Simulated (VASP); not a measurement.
A run of VASP 6.6.1 is set up as follows.

POSCAR

```
BaTe
1.0
    0.0000000000      3.5323793482      3.5323793482
    3.5323793482      0.0000000000      3.5323793482
    3.5323793482      3.5323793482      0.0000000000
Ba Te
1 1
Direct
    0.0000000000      0.0000000000      0.0000000000
    0.5000000000      0.5000000000      0.5000000000
```

The input INCAR.step1:

```
PREC = Accurate ; ENCUT = 520
EDIFF = 1E-5 ; ISMEAR = 0
SIGMA = 0.01 ; LREAL = False
LASPH = True ; NELM = 100
ALGO = Normal ; ISIF = 2
LWAVE = True ; GGA = PE
NBANDS = 15
```

The input INCAR.step2:

```
PREC = Accurate ; ENCUT = 520
EDIFF = 1E-6 ; ISMEAR = 0
SIGMA = 0.01 ; LREAL = False
LASPH = True ; NELM = 100
ALGO = Normal ; ISIF = 2
LWAVE = False ; LCHARG = True
GGA = PE ; LHFCALC = True
HFSCREEN = 0.2079 ; PRECFOCK = Normal
LELF = True ; LVHAR = True
ISTART = 1 ; NBANDS = 15
```

Contents of KPOINTS:

```
regular mesh
0
Gamma
  4 4 4
```

Potentials or basis: VASP PAW PBE potentials, release 64 (Ba_sv, Te).

The run is started by

```bash
$ cat potpaw_PBE.64/Ba_sv/POTCAR potpaw_PBE.64/Te/POTCAR > POTCAR
$ cp INCAR.step1 INCAR
$ mpirun -np 1 vasp_std > vasp.out
$ cp INCAR.step2 INCAR
$ mpirun -np 1 vasp_std > vasp.out
```

Q: Estimate the pressure.

A: 0.0 GPa.

Q: Predict the band gap on the k mesh.

A: 2.30 eV (least direct gap 2.73 eV).

Caveat: the PAW data sets were made with another functional, which shifts forces and pressure a little; spin-orbit coupling is left out, which moves the levels of the heavy elements. A k mesh can miss the band edges.

Time and hardware: the HSE06 single point behind this (2 atoms in its input) took 11 min on one MPI rank of Intel Xeon Platinum 8275CL (Skylake/Cascade Lake). The host was shared, so the time is rough.
